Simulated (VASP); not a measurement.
Mo, 1 atom in the cell. It takes space group Im-3m (No. 229, cubic). The conventional cell has a = 3.113 Å, b = 3.113 Å, c = 3.113 Å, α = 90.00°, β = 90.00°, γ = 90.00°. Mo (site symmetry m-3m) has 14 Mo at 2.70 to 3.11 Å within 3.6 Å. 

- Program: VASP 6.6.1
- Task: single point
- Functional: LDA
- Potentials or basis: VASP PAW LDA potentials, release 64 (Mo_sv)
- Cutoff: 500 eV
- k mesh: 23 × 23 × 23
- Occupations: fermi-dirac, width 0.1 eV
- Spin: no spin polarisation
- Dipole correction: no
- Further INCAR settings: ALGO = Normal; EDIFF = 1e-06; NBANDS = 13

Potentials or basis: VASP PAW LDA potentials, release 64 (Mo_sv).

Launch:

```bash
$ cat potpaw_LDA.64/Mo_sv/POTCAR > POTCAR
$ mpirun -np 1 vasp_std > vasp.out
```

Hardware: 1 thread of Intel Xeon 8481C (shared host).

Question: Estimate the wall time of this run.

Answer: It took 32 s on 1 thread of Intel Xeon 8481C, on a shared host, peak memory 0.17 GiB. Counts: scf iterations 11, k points 364.
